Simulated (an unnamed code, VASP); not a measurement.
**Zr2SiC2 in VASP and in the unnamed code**

```
Zr Si C
1.0
    -1.95605    2.48915    3.83878
     1.95605   -2.48915    3.83878
     1.95605    2.48915   -3.83878
Zr Si C
2 1 2
Direct
  0.73316 0.50000 0.23316
  0.26684 0.50000 0.76684
  0.00000 0.00000 0.00000
  0.29846 0.79846 0.50000
  0.70154 0.20154 0.50000
```

Change from the starting cell: species swapped into the Dy2GaNi2 type (Immm, No. 71).

Alike in both runs: task relaxation of cell and atoms; functional PBE; k mesh 6 × 6 × 6; occupations gaussian, width 0.1 eV; no spin polarisation.

|  | VASP | unnamed code |
| --- | --- | --- |
| version | VASP 6.6.1 | unnamed code |
| potentials or method | VASP PAW PBE potentials, release 64 (Zr_sv, Si, C) | scalar-relativistic, plane waves, PAW |
| plane-wave cutoff (eV) | 600 | 420 |
| valence electrons in the cell | 36 | 36 |

The unnamed code gave:

| Property | Result |
| --- | --- |
| gap on the k mesh at the Fermi level, each at its own relaxed structure (eV) | none |
| relaxed volume (Å³/atom) | 12.29 |
| relaxed length of the cell vector where the two differ most in proportion (Å) | 4.796 |

Problem. What did VASP give for the same quantities?

Solution. gap on the k mesh at the Fermi level, each at its own relaxed structure (eV): none; relaxed volume (Å³/atom): 12.86; relaxed length of the cell vector where the two differ most in proportion (Å): 4.805.

A gap of «none» marks a metal or a gap that the smearing closes.

Time and hardware:

- unnamed code: 79 s of wall time on 1 thread of an Arm Neoverse V2, started by `dft run input.yaml --threads 1 --pin off --max-ram 2560MiB --backend cpu --events-out ev --progress --plain --runs-dir out`.

Each run was timed once on a shared host, so it is rough. The unnamed code's time covers its whole relaxation, of 18 steps. The unnamed code was a development build.
